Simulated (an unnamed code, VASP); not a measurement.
**One calculation of Au, two programs**

INCAR

```
  PREC = Accurate
  ENCUT = 600
  EDIFF = 1E-6
  ISMEAR = 0
  SIGMA = 0.05
  LREAL = F
  LASPH = T
  NELM = 80
  ALGO = Normal
  ISIF = 3
  LWAVE = F
  LCHARG = F
  GGA = PE
  IBRION = 2
  NSW = 80
  EDIFFG = -0.01
```

File KPOINTS:

```
Automatic mesh
0
Gamma
  16 16 10
```

File POSCAR:

```
Au
1.0
    2.8847937833      0.0000000000      0.0000000000
   -1.4423968916      2.4983047010      0.0000000000
    0.0000000000      0.0000000000      4.7118298460
Au
2
Direct
    0.3333333333      0.6666666667      0.7500000000
    0.6666666667      0.3333333333      0.2500000000
```

Input for the unnamed code:

```yaml
crystal:
  lattice:
    - [2.8847937833, 0.0, 0.0]
    - [-1.4423968916, 2.498304701, 0.0]
    - [0.0, 0.0, 4.711829846]
  atoms:
    - { symbol: Au, position: [0.3333333333, 0.6666666667, 0.75] }
    - { symbol: Au, position: [0.6666666667, 0.3333333333, 0.25] }
basis:
  ecutwfc: 420
  ecutrho_ratio: 4
kpoints:
  mp_grid: { grid: [16, 16, 10] }
hamiltonian:
  xc: pbe
scf:
  occupations: { method: gaussian, width: 0.05 }
output:
  forces: true
  stress: true
  eigenvalues: true
relax:
  f_tol: 0.01
  max_steps: 60
  cell: { stress_tol: 0.15 }
```

Alike in both runs: task relaxation of cell and atoms; functional PBE; k mesh 16 × 16 × 10; occupations gaussian, width 0.05 eV; no spin polarisation.

```csv
,VASP,unnamed code
version,VASP 6.6.1,unnamed code
potentials or method,"VASP PAW PBE potentials, release 64 (Au)","scalar-relativistic, plane waves, PAW"
plane-wave cutoff (eV),600,420
valence electrons in the cell,22,38
```

The unnamed code gave:

| Item | Value |
| --- | --- |
| relaxed volume (Å³/atom) | 18.02 |
| relaxed length of the cell vector where the two differ most in proportion (Å) | 4.887 |

Which values does VASP return?

Relaxed volume (Å³/atom): 17.99; relaxed length of the cell vector where the two differ most in proportion (Å): 4.884.

VASP's potentials hold 22 valence electrons a cell and the unnamed code's 38, so a difference there can come from the potentials and not from the codes.

Spin-orbit coupling is off throughout.
